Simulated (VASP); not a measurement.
Input of a VASP 6.6.1 run:

The input POSCAR:

```
GaN
1.0
    3.1553650146      0.0014314172     -0.0405025966
   -1.5764428636      2.7459478036     -0.0059539105
   -0.0659574663     -0.0492763001      5.2117084789
Ga N
2 2
Direct
    0.2816331752      0.5612246167      0.9729817819
    0.7365347578      0.4211405786      0.5193952544
    0.2731249014      0.6793740241      0.4007545439
    0.7087071656      0.3382607806      0.8568684198
```

File INCAR.step1:

```
PREC     = Accurate       # precision mode
ENCUT    = 520            # plane-wave cutoff, eV
ISMEAR   = 0              # smearing method
SIGMA    = 0.05           # smearing width, eV
LREAL    = F              # projectors in reciprocal space
LASPH    = T              # aspherical terms in the spheres
NELM     = 80             # most SCF steps
NBANDS   = 26             # bands
GGA      = PE             # functional
ALGO     = Normal         # electronic algorithm
EDIFF    = 1E-4           # SCF threshold, eV
LWAVE    = T              # write WAVECAR
LCHARG   = F              # write CHGCAR
```

INCAR.step2

```
PREC     = Accurate       # precision mode
ENCUT    = 520            # plane-wave cutoff, eV
EDIFF    = 1E-6           # SCF threshold, eV
ISMEAR   = 0              # smearing method
SIGMA    = 0.05           # smearing width, eV
LREAL    = F              # projectors in reciprocal space
LASPH    = T              # aspherical terms in the spheres
NELM     = 80             # most SCF steps
ALGO     = Normal         # electronic algorithm
ISIF     = 2              # what is computed and relaxed
LWAVE    = F              # write WAVECAR
LCHARG   = F              # write CHGCAR
METAGGA  = R2SCAN         # meta-GGA
LMIXTAU  = T            
NBANDS   = 26             # bands
ISTART   = 1
```

File KPOINTS:

```
regular mesh
0
Gamma
  12 12 6
```

Potentials or basis: VASP PAW PBE potentials, release 64 (Ga_d, N).

The run is started by

```bash
$ cat potpaw_PBE.64/Ga_d/POTCAR potpaw_PBE.64/N/POTCAR > POTCAR
$ cp INCAR.step1 INCAR
$ mpirun -np 1 vasp_std > vasp.out
$ cp INCAR.step2 INCAR
$ mpirun -np 1 vasp_std > vasp.out
```

**Question.** Predict the pressure.

**Answer.** 27.5 GPa.

**Question.** Estimate the band gap on the k mesh.

**Answer.** 1.41 eV, direct.

**Question.** What does it give for the largest force?

**Answer.** 10.510 eV/Å.

Forces in eV/Å, atoms in the order of the input:
```
Ga   4.552  3.505  4.331
Ga  -7.941 -4.447 -1.545
N    8.413  4.091 -4.791
N   -5.023 -3.149  2.005
```

Caveat: the cell differs from its parent crystal (atoms moved at random and the cell strained at random); the PAW data sets were made with another functional, which shifts forces and pressure a little. A k mesh can miss the band edges.

The r2SCAN single point behind this (4 atoms in its input) needed 31 min (wall time) on one MPI rank of AMD EPYC 7R43 (Zen 3). The host was shared with other jobs, which can slow a run.
